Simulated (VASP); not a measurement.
# GaN (P3m1) in VASP: further runs, part 2 of 3

VASP 6.6.1.

## (3) Single point, PBE (mode 6 (319.1 1/cm) frozen in, largest displacement +0.150 Å)

The input, INCAR:

```
SYSTEM = GaN
PREC = Accurate
ENCUT = 520
EDIFF = 1E-7
ISMEAR = 0
SIGMA = 0.05
LREAL = .False.
LASPH = .True.
NELM = 80
ALGO = Normal
ISIF = 2
LWAVE = .False.
LCHARG = .False.
GGA = PE
NBANDS = 26
```

The input, KPOINTS:

```
Automatic mesh
0
Gamma
  12 12 6
  0 0 0
```

The input, POSCAR:

```
GaN
1.0
    3.2184289119      0.0000000000      0.0000000000
   -1.6092144560      2.7872411979      0.0000000000
    0.0000000000      0.0000000000      5.2430304311
Ga N
2 2
Direct
    0.3333333333      0.6666666667      1.0277410953
    0.6666666667      0.3333333333      0.4705222781
    0.3333333333      0.6666666667      0.3784389013
    0.6666666667      0.3333333333      0.8732977253
```

Potentials or basis: VASP PAW PBE potentials, release 64 (Ga_d, N).

Launch:

```sh
$ cat potpaw_PBE.64/Ga_d/POTCAR potpaw_PBE.64/N/POTCAR > POTCAR
$ mpirun -np 1 vasp_std > vasp.out
```

OUTCAR:

```text
SYSTEM = GaN
   PREC = Accurate
   ENCUT = 520
   EDIFF = 1E-7
   ISMEAR = 0
   LREAL = .False.
   LASPH = .True.
   NELM = 80
   ISIF = 2
   GGA = PE

 ion  position               nearest neighbor table
   1  0.333  0.667  0.028-   3 1.84   4 2.03   4 2.03   4 2.03
   2  0.667  0.333  0.471-   3 1.92   3 1.92   3 1.92   4 2.11
   3  0.333  0.667  0.378-   1 1.84   2 1.92   2 1.92   2 1.92
   4  0.667  0.333  0.873-   1 2.03   1 2.03   1 2.03   2 2.11

  LATTYP: Found a hexagonal cell.
 ALAT       =     3.2184289119
 C/A-ratio  =     1.6290651665

  Lattice vectors:

 A1 = (   3.2184289119,   0.0000000000,   0.0000000000)
 A2 = (  -1.6092144560,   2.7872411979,   0.0000000000)
 A3 = (   0.0000000000,   0.0000000000,   5.2430304311)

Analysis of symmetry for initial positions (statically):
=====================================================================
 Subroutine PRICEL returns:
 Original cell was already a primitive cell.

 Routine SETGRP: Setting up the symmetry group for a
 hexagonal supercell.

 Subroutine GETGRP returns: Found  6 space group operations
 (whereof  6 operations were pure point group operations)
 out of a pool of 24 trial point group operations.

The static configuration has the point symmetry C_3v.

Analysis of symmetry for dynamics (positions and initial velocities):
=====================================================================
 Subroutine PRICEL returns:
 Original cell was already a primitive cell.

 Routine SETGRP: Setting up the symmetry group for a
 hexagonal supercell.

 Subroutine GETGRP returns: Found  6 space group operations
 (whereof  6 operations were pure point group operations)
 out of a pool of 24 trial point group operations.

The dynamic configuration has the point symmetry C_3v.

 Subroutine INISYM returns: Found  6 space group operations
 (whereof  6 operations are pure point group operations),
 and found     1 'primitive' translations

----------------------------------------------------------------------------------------

                                     Primitive cell

  volume of cell :      47.0328

  direct lattice vectors                    reciprocal lattice vectors
     3.218428912  0.000000000  0.000000000     0.310710607  0.179388852  0.000000000
    -1.609214456  2.787241198  0.000000000     0.000000000  0.358777705  0.000000000
     0.000000000  0.000000000  5.243030431     0.000000000  0.000000000  0.190729391

  length of vectors
     3.218428912  3.218428912  5.243030431     0.358777705  0.358777705  0.190729391

  position of ions in fractional coordinates (direct lattice)
     0.333333333  0.666666667  0.027741095
     0.666666667  0.333333333  0.470522278
     0.333333333  0.666666667  0.378438901
     0.666666667  0.333333333  0.873297725

  ion indices of the primitive-cell ions
   primitive index   ion index
                 1           1
                 2           2
                 3           3
                 4           4

----------------------------------------------------------------------------------------

 KPOINTS: Automatic mesh

Automatic generation of k-mesh.
 Grid dimensions read from file:
 generate k-points for:   12   12    6

 Generating k-lattice:

  Cartesian coordinates                     Fractional coordinates (reciprocal lattice)
     0.025892551  0.014949071  0.000000000     0.083333333  0.000000000  0.000000000
     0.000000000  0.029898142  0.000000000     0.000000000  0.083333333  0.000000000
     0.000000000  0.000000000  0.031788232     0.000000000  0.000000000  0.166666667

  Length of vectors
     0.029898142  0.029898142  0.031788232

  Shift w.r.t. Gamma in fractional coordinates (k-lattice)
     0.000000000  0.000000000  0.000000000

 Subroutine IBZKPT returns following result:
 ===========================================

 Found    100 irreducible k-points:

 Following reciprocal coordinates:
            Coordinates               Weight
  0.000000  0.000000  0.000000      1.000000
  0.083333  0.000000  0.000000      6.000000
  0.166667  0.000000  0.000000      6.000000
  0.250000  0.000000  0.000000      6.000000
  0.333333  0.000000  0.000000      6.000000
  0.416667  0.000000  0.000000      6.000000
[... 16 lines left out ...]
  0.166667  0.000000  0.166667      6.000000
  0.000000  0.166667  0.166667      6.000000
 [... further k-points ...]
   k-points           NKPTS =    100   k-points in BZ     NKDIM =    100   number of bands    NBANDS=     26
   number of dos      NEDOS =    301   number of ions     NIONS =      4
   total plane-waves  NPLWV =  23040
   dimension x,y,z NGX =    24 NGY =   24 NGZ =   40
   dimension x,y,z NGXF=    48 NGYF=   48 NGZF=   80
   ions per type =               2   2
   NGX,Y,Z   is equivalent  to a cutoff of  12.40, 12.40, 12.68 a.u.
   NGXF,Y,Z  is equivalent  to a cutoff of  24.79, 24.79, 25.37 a.u.
 SYSTEM =  GaN
   PREC   = accura    normal or accurate (medium, high low for compatibility)
   ISTART =      0    job   : 0-new  1-cont  2-samecut
   ICHARG =      2    charge: 1-file 2-atom 10-const
   ISPIN  =      1    spin polarized calculation?
   LNONCOLLINEAR =      F non collinear calculations
   LSORBIT =      F    spin-orbit coupling
   LASPH  =      T    aspherical Exc in radial PAW
   ENCUT  =  520.0 eV  38.22 Ry    6.18 a.u.   5.98  5.98  9.75*2*pi/ulx,y,z
   NELM   =     80;   NELMIN=  2; NELMDL= -5     # of ELM steps
   EDIFF  = 0.1E-06   stopping-criterion for ELM
   LREAL  =      F    real-space projection
   EDIFFG = 0.1E-05   stopping-criterion for IOM
   NSW    =      0    number of steps for IOM
   IBRION =     -1    ionic relax: 0-MD 1-quasi-New 2-CG
   NFREE  =      0    steps in history (QN), initial steepest desc. (CG)
   ISIF   =      2    stress and relaxation
   ISYM   =      2    0-nonsym 1-usesym 2-fastsym
   POTIM  = 0.5000    time-step for ionic-motion
   TEBEG  =    0.0;   TEEND  =   0.0 temperature during run
   PSTRESS=    0.0 pullay stress
   NELECT =      36.0000    total number of electrons
   NUPDOWN=      -1.0000    fix difference up-down
   EMIN   =  10.00;   EMAX   =-10.00  energy-range for DOS
   EFERMI =   0.00;   METHOD = LEGACY
   ISMEAR =     0;   SIGMA  =   0.05  broadening in eV -4-tet -1-fermi 0-gaus
   EFERMI_NEDOS =   21; number of points for ismear=-14 and -15
   IALGO  =     38    algorithm
   IMIX   =      4    mixing-type and parameters
     AMIX     =   0.40;   BMIX     =  1.00
     AMIX_MAG =   1.60;   BMIX_MAG =  1.00
  volume/ion in A,a.u.               =      11.76        79.35
  Fermi-wavevector in a.u.,A,eV,Ry     =   1.497529  2.829920 30.512351  2.242595
  Thomas-Fermi vector in A             =   2.609406
   LORBIT       =      0    0 simple, 1 ext, 2 COOP (PROOUT), +10 PAW based schemes
   GGA     = PE    functional components
   LHFCALC =     F    Hartree Fock is set to
   AEXX    =    0.0000 exact exchange contribution
   IVDW    =     0    specifies the selected vdW correction
   LEPSILON=     F    determine dielectric tensor
   LRPA    =     F    only Hartree local field effects (RPA)
 non-spin polarized calculation
 Gauss-broadening in eV      SIGMA  =   0.05
  energy-cutoff  :      520.00
  volume of cell :       47.03
 maximum number of plane-waves:      1290
   NGX = 11   NGY = 11   NGZ = 19

 number of electron      35.9999986 magnetization

 Free energy of the ion-electron system (eV)
  ---------------------------------------------------
  ext. energy  EPLUGINS =         0.00000000
  ---------------------------------------------------
  free energy    TOTEN  =       -23.73709340 eV

  energy without entropy =      -23.73709340  energy(sigma->0) =      -23.73709340

 E-fermi :   5.8286     XC(G=0): -11.5114

 val. band max:        5.5722663973   @ k =   0.0000   0.0000   0.0000
 cond. band min:       6.4557060294   @ k =   0.0000   0.0000   0.0000
 fundamental gap:      0.8834396321
 Fermi energy:         5.8286122058

 k-point     1 :       0.0000    0.0000    0.0000
  band No.  band energies     occupation
      1     -11.5757      2.00000
      2      -9.4283      2.00000
      3      -8.9701      2.00000
      4      -8.9701      2.00000
      5      -8.6620      2.00000
      6      -8.6620      2.00000
[... 685 lines left out ...]
     25      16.0164      0.00000
     26      16.3390      0.00000

 [... further k-points ...]

------------------------ aborting loop because EDIFF is reached ----------------------------------------

  FORCE on cell =-STRESS in cart. coord.  units (eV):
  Direction    XX          YY          ZZ          XY          YZ          ZX
  --------------------------------------------------------------------------------------
  -------------------------------------------------------------------------------------
  Total        0.6213436      0.6213436      1.3339895     -0.0000000      0.0000000      0.0000000
  in kB       21.1661344     21.1661344     45.4424935     -0.0000000      0.0000000      0.0000000
  external PRESSURE =      29.2582541 kB  Pullay stress =       0.0000000 kB

 VOLUME and BASIS-vectors are now :
 -----------------------------------------------------------------------------
  energy-cutoff  :      520.00
  volume of cell :       47.03
      direct lattice vectors                 reciprocal lattice vectors
     3.218428912  0.000000000  0.000000000     0.310710607  0.179388852  0.000000000
    -1.609214456  2.787241198  0.000000000     0.000000000  0.358777705  0.000000000
     0.000000000  0.000000000  5.243030431     0.000000000  0.000000000  0.190729391

 POSITION                                       TOTAL-FORCE (eV/Angst)
 -----------------------------------------------------------------------------------
     -0.00000      1.85816      0.14545         0.000000     -0.000000     -4.655546
      1.60921      0.92908      2.46696        -0.000000      0.000000      3.256323
     -0.00000      1.85816      1.98417        -0.000000      0.000000      0.752219
      1.60921      0.92908      4.57873        -0.000000      0.000000      0.647003
 -----------------------------------------------------------------------------------
    total drift:                                0.000002     -0.000002     -0.000250

  FREE ENERGIE OF THE ION-ELECTRON SYSTEM (eV)
  ---------------------------------------------------
  free  energy   TOTEN  =       -23.7370934015 eV

  energy  without entropy=      -23.7370934015  energy(sigma->0) =      -23.73709340
```

Run time: 2.9 min. Hardware: 1 thread of AMD EPYC 7R13, shared host; peak memory 0.2 GiB.

Results:

* Free energy: -23.7371 eV
* Pressure: 2.9 GPa
* Largest force: 4.656 eV/Å
* Band gap on the k mesh: 0.88 eV, direct

Forces in eV/Å, atoms in the order of the input:
```
Ga   0.000  0.000 -4.656
Ga   0.000  0.000  3.256
N    0.000  0.000  0.752
N    0.000  0.000  0.647
```

Stress tensor (GPa, compression positive):
```
2.12 0.00 0.00
0.00 2.12 0.00
0.00 0.00 4.54
```

Caveat: the cell differs from its parent crystal (mode 6 (319.1 1/cm) frozen in, largest displacement +0.150 Å); forces of over 1 eV/Å act on the atoms, so gaps and moduli don't describe the material at rest.

## (4) Single point, PBE (mode 6 (319.1 1/cm) frozen in, largest displacement -0.100 Å)

The input, INCAR:

```
SYSTEM = GaN
PREC = Accurate ; ENCUT = 520
EDIFF = 1E-7 ; ISMEAR = 0
SIGMA = 0.05 ; LREAL = .False.
LASPH = .True. ; NELM = 60
ALGO = Normal ; ISIF = 2
LWAVE = .False. ; LCHARG = .False.
GGA = PE ; NBANDS = 26
```

KPOINTS is that of step 3.

The input, POSCAR:

```
GaN
1.0
    3.2184289119      0.0000000000      0.0000000000
   -1.6092144560      2.7872411979      0.0000000000
    0.0000000000      0.0000000000      5.2430304311
Ga N
2 2
Direct
    0.3333333333      0.6666666667      0.9800587476
    0.6666666667      0.3333333333      0.5182046258
    0.3333333333      0.6666666667      0.3741545880
    0.6666666667      0.3333333333      0.8775820386
```

Launch:

```sh
$ cat potpaw_PBE.64/Ga_d/POTCAR potpaw_PBE.64/N/POTCAR > POTCAR
$ mpirun -np 1 vasp_std > vasp.out
```

Run time: 2.9 min. Hardware: 1 thread of AMD EPYC 7R13, shared host; peak memory 0.2 GiB.

Results (log left out):

```yaml
Free_energy: -24.0658 eV
Pressure: 1.3 GPa
Largest_force: 2.931 eV/Å
Band_gap_on_the_k_mesh: 1.28 eV, direct
```

Forces on the atoms (eV/Å):
```
Ga   0.000  0.000  2.317
Ga   0.000  0.000 -2.931
N    0.000  0.000  0.324
N    0.000  0.000  0.290
```

Stress tensor (GPa, compression positive):
```
0.97 0.00 0.00
0.00 0.97 0.00
0.00 0.00 2.03
```

Levels at points of the mesh, in eV from the valence-band top:
| k point | band 16 | band 17 | band 18 | band 19 | band 20 | band 21 |
| --- | --- | --- | --- | --- | --- | --- |
| (0.00, 0.00, 0.00) | -0.35 | 0.00 | 0.00 | 1.28 | 3.82 | 8.65 |
| (0.50, 0.00, 0.00) | -3.25 | -2.38 | -1.01 | 4.34 | 5.26 | 5.66 |
| (0.00, 0.00, 0.50) | -1.50 | -0.18 | -0.18 | 3.30 | 4.10 | 7.70 |
| (0.50, 0.00, 0.50) | -2.43 | -1.78 | -1.46 | 3.85 | 3.95 | 6.97 |

Caveat: the cell differs from its parent crystal (mode 6 (319.1 1/cm) frozen in, largest displacement -0.100 Å); forces of over 1 eV/Å act on the atoms, so gaps and moduli don't describe the material at rest.

## (5) Single point, PBE (mode 6 (319.1 1/cm) frozen in, largest displacement +0.175 Å)

The input, INCAR:

```
ALGO = Normal ; EDIFF = 1E-6
ENCUT = 520 ; GGA = PE
ISIF = 2 ; ISMEAR = 0
LASPH = True ; LCHARG = False
LREAL = False ; LWAVE = False
NBANDS = 26 ; NELM = 80
PREC = Accurate ; SIGMA = 0.05
```

The input, KPOINTS:

```
k-points
0
Gamma
  12 12 6
```

The input, POSCAR:

```
GaN
1.0
    3.2184289119      0.0000000000      0.0000000000
   -1.6092144560      2.7872411979      0.0000000000
    0.0000000000      0.0000000000      5.2430304311
Ga N
2 2
Direct
    0.3333333333      0.6666666667      1.0325093301
    0.6666666667      0.3333333333      0.4657540433
    0.3333333333      0.6666666667      0.3788673326
    0.6666666667      0.3333333333      0.8728692940
```

Potentials or basis: VASP PAW PBE potentials, release 64 (Ga_d, N).

Launch:

```sh
$ cat potpaw_PBE.64/Ga_d/POTCAR potpaw_PBE.64/N/POTCAR > POTCAR
$ mpirun -np 1 vasp_std > vasp.out
```

OUTCAR:

```text
EDIFF = 1E-6
   ENCUT = 520
   GGA = PE
   ISIF = 2
   ISMEAR = 0
   LASPH = True
   LREAL = False
   NELM = 80
   PREC = Accurate

 ion  position               nearest neighbor table
   1  0.333  0.667  0.033-   3 1.82   4 2.04   4 2.04   4 2.04
   2  0.667  0.333  0.466-   3 1.91   3 1.91   3 1.91   4 2.13
   3  0.333  0.667  0.379-   1 1.82   2 1.91   2 1.91   2 1.91
   4  0.667  0.333  0.873-   1 2.04   1 2.04   1 2.04   2 2.13

  LATTYP: Found a hexagonal cell.
 ALAT       =     3.2184289119
 C/A-ratio  =     1.6290651665

  Lattice vectors:

 A1 = (   3.2184289119,   0.0000000000,   0.0000000000)
 A2 = (  -1.6092144560,   2.7872411979,   0.0000000000)
 A3 = (   0.0000000000,   0.0000000000,   5.2430304311)

Analysis of symmetry for initial positions (statically):
=====================================================================
 Subroutine PRICEL returns:
 Original cell was already a primitive cell.

 Routine SETGRP: Setting up the symmetry group for a
 hexagonal supercell.

 Subroutine GETGRP returns: Found  6 space group operations
[... 166 lines left out ...]

  energy without entropy =      -23.52274255  energy(sigma->0) =      -23.52274255

 E-fermi :   5.9065     XC(G=0): -11.5099

 val. band max:        5.6999675013   @ k =   0.0000   0.0000   0.0000
 cond. band min:       6.3699020002   @ k =   0.0000   0.0000   0.0000
 fundamental gap:      0.6699344989
 Fermi energy:         5.9065000446

 k-point     1 :       0.0000    0.0000    0.0000
  band No.  band energies     occupation
      1     -11.7814      2.00000
      2      -9.3804      2.00000
      3      -9.0920      2.00000
      4      -9.0920      2.00000
      5      -8.7721      2.00000
      6      -8.7721      2.00000
[... 685 lines left out ...]
     25      16.0934      0.00000
     26      16.2354      0.00000

 [... further k-points ...]

------------------------ aborting loop because EDIFF is reached ----------------------------------------

  FORCE on cell =-STRESS in cart. coord.  units (eV):
  Direction    XX          YY          ZZ          XY          YZ          ZX
  --------------------------------------------------------------------------------------
  -------------------------------------------------------------------------------------
  Total        0.8375924      0.8375924      1.8251549     -0.0000000      0.0000000      0.0000000
  in kB       28.5326727     28.5326726     62.1740930     -0.0000000      0.0000000      0.0000000
  external PRESSURE =      39.7464794 kB  Pullay stress =       0.0000000 kB

 VOLUME and BASIS-vectors are now :
 -----------------------------------------------------------------------------
  energy-cutoff  :      520.00
  volume of cell :       47.03
      direct lattice vectors                 reciprocal lattice vectors
     3.218428912  0.000000000  0.000000000     0.310710607  0.179388852  0.000000000
    -1.609214456  2.787241198  0.000000000     0.000000000  0.358777705  0.000000000
     0.000000000  0.000000000  5.243030431     0.000000000  0.000000000  0.190729391

 POSITION                                       TOTAL-FORCE (eV/Angst)
 -----------------------------------------------------------------------------------
     -0.00000      1.85816      0.17045        -0.000000      0.000000     -5.594147
      1.60921      0.92908      2.44196         0.000000      0.000000      3.676150
     -0.00000      1.85816      1.98641         0.000000     -0.000000      1.079794
      1.60921      0.92908      4.57648         0.000000     -0.000000      0.838202
 -----------------------------------------------------------------------------------
    total drift:                                0.000002     -0.000002      0.000509

  FREE ENERGIE OF THE ION-ELECTRON SYSTEM (eV)
  ---------------------------------------------------
  free  energy   TOTEN  =       -23.5227425451 eV

  energy  without entropy=      -23.5227425451  energy(sigma->0) =      -23.52274255
```

It took 2.8 min on 1 thread of AMD EPYC 7R13, shared host; peak memory 0.2 GiB.

What came out:

```
Free energy            : -23.5227 eV
Pressure               : 4.0 GPa
Largest force          : 5.594 eV/Å
Band gap on the k mesh : 0.67 eV, direct
```

Forces on the atoms (eV/Å):
```
Ga   0.000  0.000 -5.594
Ga   0.000  0.000  3.676
N    0.000  0.000  1.080
N    0.000  0.000  0.838
```

Stress tensor (GPa, compression positive):
```
2.85 0.00 0.00
0.00 2.85 0.00
0.00 0.00 6.22
```

Caveat: the cell differs from its parent crystal (mode 6 (319.1 1/cm) frozen in, largest displacement +0.175 Å); forces of over 1 eV/Å act on the atoms, so gaps and moduli don't describe the material at rest.

(Continued in part 3 of 3.)
